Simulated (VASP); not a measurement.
# SiO2 (Fm-3m) in VASP: notebook

SiO2 is run at these levels: PBE; tasks: single point, relaxation of cell and atoms.

All numbers are computed with VASP 6.6.1; they aren't measurements. Logs are shortened: lines on timing, memory, paths and dates and some standing lists are left out, and cuts for length are marked.

### Step 1. The cell of the first run

The structure is cubic, space group Fm-3m (No. 225). The conventional cell has a = 4.580 Å, b = 4.580 Å, c = 4.580 Å, α = 90.00°, β = 90.00°, γ = 90.00°. Si (site symmetry m-3m) has 8 O at 1.98 Å within 2.6 Å. O (site symmetry -43m) has 4 Si at 1.98 Å and 6 O at 2.29 Å within 2.6 Å.

### Step 2. Single point, PBE

Input file INCAR:

```
PREC = Accurate ; ENCUT = 520
EDIFF = 1E-6 ; ISMEAR = 0
SIGMA = 0.02 ; LREAL = False
LASPH = True ; NELM = 100
ALGO = Normal ; ISIF = 2
LWAVE = False ; LCHARG = False
GGA = PE ; NBANDS = 15
```

Input file KPOINTS:

```
Automatic mesh
0
Gamma
  10 10 10
```

Input file POSCAR:

```
SiO2
1.0
    0.0000000000      2.2901153207      2.2901153207
    2.2901153207      0.0000000000      2.2901153207
    2.2901153207      2.2901153207      0.0000000000
Si O
1 2
Direct
    0.0000000000      0.0000000000      0.0000000000
    0.2500000000      0.2500000000      0.2500000000
    0.7500000000      0.7500000000      0.7500000000
```

Potentials or basis: VASP PAW PBE potentials, release 64 (Si, O).

Launch:

```bash
$ cat potpaw_PBE.64/Si/POTCAR potpaw_PBE.64/O/POTCAR > POTCAR
$ mpirun -np 1 vasp_std > vasp.out
```

OUTCAR:

```text
PREC = Accurate
   ENCUT = 520
   EDIFF = 1E-6
   ISMEAR = 0
   LREAL = False
   LASPH = True
   NELM = 100
   ISIF = 2
   GGA = PE

 ion  position               nearest neighbor table
   1  0.000  0.000  0.000-   3 1.98   3 1.98   3 1.98   2 1.98   3 1.98   2 1.98   2 1.98   2 1.98

   2  0.250  0.250  0.250-   1 1.98   1 1.98   1 1.98   1 1.98
   3  0.750  0.750  0.750-   1 1.98   1 1.98   1 1.98   1 1.98

  LATTYP: Found a face centered cubic cell.
 ALAT       =     4.5802306414

  Lattice vectors:

 A1 = (   0.0000000000,   2.2901153207,   2.2901153207)
 A2 = (   2.2901153207,   0.0000000000,   2.2901153207)
 A3 = (   2.2901153207,   2.2901153207,   0.0000000000)

Analysis of symmetry for initial positions (statically):
=====================================================================
 Subroutine PRICEL returns:
 Original cell was already a primitive cell.

 Routine SETGRP: Setting up the symmetry group for a
 face centered cubic supercell.

 Subroutine GETGRP returns: Found 48 space group operations
 (whereof 48 operations were pure point group operations)
 out of a pool of 48 trial point group operations.

The static configuration has the point symmetry O_h .

Analysis of symmetry for dynamics (positions and initial velocities):
=====================================================================
 Subroutine PRICEL returns:
 Original cell was already a primitive cell.

 Routine SETGRP: Setting up the symmetry group for a
 face centered cubic supercell.

 Subroutine GETGRP returns: Found 48 space group operations
 (whereof 48 operations were pure point group operations)
 out of a pool of 48 trial point group operations.

The dynamic configuration has the point symmetry O_h .

 Subroutine INISYM returns: Found 48 space group operations
 (whereof 48 operations are pure point group operations),
 and found     1 'primitive' translations

----------------------------------------------------------------------------------------

                                     Primitive cell

  volume of cell :      24.0216

  direct lattice vectors                    reciprocal lattice vectors
     0.000000000  2.290115321  2.290115321    -0.218329617  0.218329617  0.218329617
     2.290115321  0.000000000  2.290115321     0.218329617 -0.218329617  0.218329617
     2.290115321  2.290115321  0.000000000     0.218329617  0.218329617 -0.218329617

  length of vectors
     3.238712146  3.238712146  3.238712146     0.378157989  0.378157989  0.378157989

  position of ions in fractional coordinates (direct lattice)
     0.000000000  0.000000000  0.000000000
     0.250000000  0.250000000  0.250000000
     0.750000000  0.750000000  0.750000000

  ion indices of the primitive-cell ions
   primitive index   ion index
                 1           1
                 2           2
                 3           3

----------------------------------------------------------------------------------------

 KPOINTS: Automatic mesh

Automatic generation of k-mesh.
 Grid dimensions read from file:
 generate k-points for:   10   10   10

 Generating k-lattice:

  Cartesian coordinates                     Fractional coordinates (reciprocal lattice)
    -0.021832962  0.021832962  0.021832962     0.100000000  0.000000000  0.000000000
     0.021832962 -0.021832962  0.021832962     0.000000000  0.100000000  0.000000000
     0.021832962  0.021832962 -0.021832962     0.000000000  0.000000000  0.100000000

  Length of vectors
     0.037815799  0.037815799  0.037815799

  Shift w.r.t. Gamma in fractional coordinates (k-lattice)
     0.000000000  0.000000000  0.000000000

 Subroutine IBZKPT returns following result:
 ===========================================

 Found     47 irreducible k-points:

 Following reciprocal coordinates:
            Coordinates               Weight
  0.000000  0.000000  0.000000      1.000000
  0.100000  0.000000  0.000000      8.000000
  0.200000  0.000000  0.000000      8.000000
  0.300000  0.000000  0.000000      8.000000
  0.400000  0.000000  0.000000      8.000000
  0.500000  0.000000  0.000000      4.000000
[... 16 lines left out ...]
  0.300000  0.300000  0.000000      6.000000
  0.400000  0.300000  0.000000     24.000000
 [... further k-points ...]
   k-points           NKPTS =     47   k-points in BZ     NKDIM =     47   number of bands    NBANDS=     15
   number of dos      NEDOS =    301   number of ions     NIONS =      3
   total plane-waves  NPLWV =  13824
   dimension x,y,z NGX =    24 NGY =   24 NGZ =   24
   dimension x,y,z NGXF=    48 NGYF=   48 NGZF=   48
   ions per type =               1   2
   NGX,Y,Z   is equivalent  to a cutoff of  12.32, 12.32, 12.32 a.u.
   NGXF,Y,Z  is equivalent  to a cutoff of  24.64, 24.64, 24.64 a.u.
 SYSTEM =  unknown system
   PREC   = accura    normal or accurate (medium, high low for compatibility)
   ISTART =      0    job   : 0-new  1-cont  2-samecut
   ICHARG =      2    charge: 1-file 2-atom 10-const
   ISPIN  =      1    spin polarized calculation?
   LNONCOLLINEAR =      F non collinear calculations
   LSORBIT =      F    spin-orbit coupling
   LASPH  =      T    aspherical Exc in radial PAW
   ENCUT  =  520.0 eV  38.22 Ry    6.18 a.u.   6.02  6.02  6.02*2*pi/ulx,y,z
   NELM   =    100;   NELMIN=  2; NELMDL= -5     # of ELM steps
   EDIFF  = 0.1E-05   stopping-criterion for ELM
   LREAL  =      F    real-space projection
   EDIFFG = 0.1E-04   stopping-criterion for IOM
   NSW    =      0    number of steps for IOM
   IBRION =     -1    ionic relax: 0-MD 1-quasi-New 2-CG
   NFREE  =      0    steps in history (QN), initial steepest desc. (CG)
   ISIF   =      2    stress and relaxation
   ISYM   =      2    0-nonsym 1-usesym 2-fastsym
   POTIM  = 0.5000    time-step for ionic-motion
   TEBEG  =    0.0;   TEEND  =   0.0 temperature during run
   PSTRESS=    0.0 pullay stress
   NELECT =      16.0000    total number of electrons
   NUPDOWN=      -1.0000    fix difference up-down
   EMIN   =  10.00;   EMAX   =-10.00  energy-range for DOS
   EFERMI =   0.00;   METHOD = LEGACY
   ISMEAR =     0;   SIGMA  =   0.02  broadening in eV -4-tet -1-fermi 0-gaus
   EFERMI_NEDOS =   21; number of points for ismear=-14 and -15
   IALGO  =     38    algorithm
   IMIX   =      4    mixing-type and parameters
     AMIX     =   0.40;   BMIX     =  1.00
     AMIX_MAG =   1.60;   BMIX_MAG =  1.00
  volume/ion in A,a.u.               =       8.01        54.04
  Fermi-wavevector in a.u.,A,eV,Ry     =   1.429708  2.701757 27.811209  2.044066
  Thomas-Fermi vector in A             =   2.549633
   LORBIT       =      0    0 simple, 1 ext, 2 COOP (PROOUT), +10 PAW based schemes
   GGA     = PE    functional components
   LHFCALC =     F    Hartree Fock is set to
   AEXX    =    0.0000 exact exchange contribution
   IVDW    =     0    specifies the selected vdW correction
   LEPSILON=     F    determine dielectric tensor
   LRPA    =     F    only Hartree local field effects (RPA)
 non-spin polarized calculation
 Gauss-broadening in eV      SIGMA  =   0.02
  energy-cutoff  :      520.00
  volume of cell :       24.02
 maximum number of plane-waves:       659
   NGX = 13   NGY = 13   NGZ = 13

 number of electron      16.0000011 magnetization

 Free energy of the ion-electron system (eV)
  ---------------------------------------------------
  ext. energy  EPLUGINS =         0.00000000
  ---------------------------------------------------
  free energy    TOTEN  =       -19.92950764 eV

  energy without entropy =      -19.92950764  energy(sigma->0) =      -19.92950764

 E-fermi :   9.2897     XC(G=0): -12.2422

 val. band max:        9.1197527175   @ k =   0.5000   0.5000   0.0000
 cond. band min:      10.8823441616   @ k =   0.0000   0.0000   0.0000
 fundamental gap:      1.7625914441
 Fermi energy:         9.2896512770

 k-point     1 :       0.0000    0.0000    0.0000
  band No.  band energies     occupation
      1     -13.4442      2.00000
      2      -6.9204      2.00000
      3       3.5366      2.00000
      4       3.5366      2.00000
      5       3.5366      2.00000
      6       6.9243      2.00000
      7       6.9243      2.00000
      8       6.9243      2.00000
      9      10.8823      0.00000
     10      14.9865      0.00000
     11      14.9865      0.00000
     12      14.9865      0.00000
     13      21.5252      0.00000
     14      21.5252      0.00000
     15      23.7304      0.00000

 k-point     2 :       0.1000    0.0000    0.0000
  band No.  band energies     occupation
      1     -13.3053      2.00000
      2      -7.0950      2.00000
      3       3.4137      2.00000
      4       3.5426      2.00000
      5       3.5426      2.00000
      6       6.3615      2.00000
      7       6.7496      2.00000
      8       6.7496      2.00000
      9      11.6118      0.00000
     10      15.0744      0.00000
     11      15.2431      0.00000
     12      15.2431      0.00000
     13      21.7863      0.00000
     14      21.7863      0.00000
     15      24.2612      0.00000

 k-point     3 :       0.2000    0.0000    0.0000
  band No.  band energies     occupation
      1     -12.8968      2.00000
      2      -7.6005      2.00000
      3       3.0592      2.00000
      4       3.5799      2.00000
      5       3.5799      2.00000
      6       5.4249      2.00000
      7       6.2879      2.00000
      8       6.2879      2.00000
      9      12.9159      0.00000
     10      15.5823      0.00000
     11      15.9871      0.00000
     12      15.9871      0.00000
     13      22.4003      0.00000
     14      22.4003      0.00000
     15      25.3374      0.00000
[... 343 lines left out ...]
 k-point    23 :       0.3000    0.3000    0.0000
  band No.  band energies     occupation
      1     -11.9560      2.00000
      2      -8.1871      2.00000
      3       0.6257      2.00000
      4       1.8677      2.00000
      5       1.8677      2.00000
      6       7.0268      2.00000
      7       7.7667      2.00000
      8       7.7667      2.00000
      9      11.8844      0.00000
     10      15.1954      0.00000
     11      19.0759      0.00000
     12      19.0759      0.00000
     13      21.8384      0.00000
     14      23.9116      0.00000
     15      29.1718      0.00000

 k-point    24 :       0.4000    0.3000    0.0000
  band No.  band energies     occupation
      1     -11.4547      2.00000
      2      -8.5447      2.00000
      3      -0.3686      2.00000
      4       1.6512      2.00000
      5       1.6944      2.00000
      6       7.5686      2.00000
      7       7.7602      2.00000
      8       7.8195      2.00000
      9      11.9280      0.00000
     10      16.0827      0.00000
     11      19.9140      0.00000
     12      19.9866      0.00000
     13      21.2608      0.00000
     14      24.5843      0.00000
     15      28.2649      0.00000

 [... further k-points ...]
[... 5 lines left out ...]
  --------------------------------------------------------------------------------------
  -------------------------------------------------------------------------------------
  Total        0.0704388      0.0704388      0.0704388      0.0000000      0.0000000     -0.0000000
  in kB        4.6980802      4.6980802      4.6980802      0.0000000      0.0000000     -0.0000000
  external PRESSURE =       4.6980802 kB  Pullay stress =       0.0000000 kB

 VOLUME and BASIS-vectors are now :
 -----------------------------------------------------------------------------
  energy-cutoff  :      520.00
  volume of cell :       24.02
      direct lattice vectors                 reciprocal lattice vectors
     0.000000000  2.290115321  2.290115321    -0.218329617  0.218329617  0.218329617
     2.290115321  0.000000000  2.290115321     0.218329617 -0.218329617  0.218329617
     2.290115321  2.290115321  0.000000000     0.218329617  0.218329617 -0.218329617

 POSITION                                       TOTAL-FORCE (eV/Angst)
 -----------------------------------------------------------------------------------
      0.00000      0.00000      0.00000         0.000000     -0.000000      0.000000
      1.14506      1.14506      1.14506         0.000000      0.000000      0.000000
      3.43517      3.43517      3.43517        -0.000000     -0.000000     -0.000000
 -----------------------------------------------------------------------------------
    total drift:                                0.000000      0.000000      0.000000

  FREE ENERGIE OF THE ION-ELECTRON SYSTEM (eV)
  ---------------------------------------------------
  free  energy   TOTEN  =       -19.9295076398 eV

  energy  without entropy=      -19.9295076398  energy(sigma->0) =      -19.92950764
```

Run time: 6.7 s. Hardware: 1 thread of Intel Xeon Platinum 8559C (Emerald Rapids), shared host; peak memory 0.13 GiB.

What came out:

```yaml
Free_energy: -19.9295 eV
Pressure: 0.5 GPa
Band_gap_on_the_k_mesh: 1.76 eV, indirect (least direct gap 2.01 eV)
```

Levels at points of the mesh, in eV from the valence-band top:
```csv
k point,band 6,band 7,band 8,band 9,band 10,band 11
"(0.00, 0.00, 0.00)",-2.20,-2.20,-2.20,1.76,5.87,5.87
"(0.50, 0.00, 0.00)",-4.97,-4.31,-4.31,5.70,9.61,9.81
"(0.50, 0.50, 0.00)",-0.95,-0.95,0.00,2.01,7.87,11.00
```

A k mesh can miss the band edges.

(Continued in part 2 of 2.)
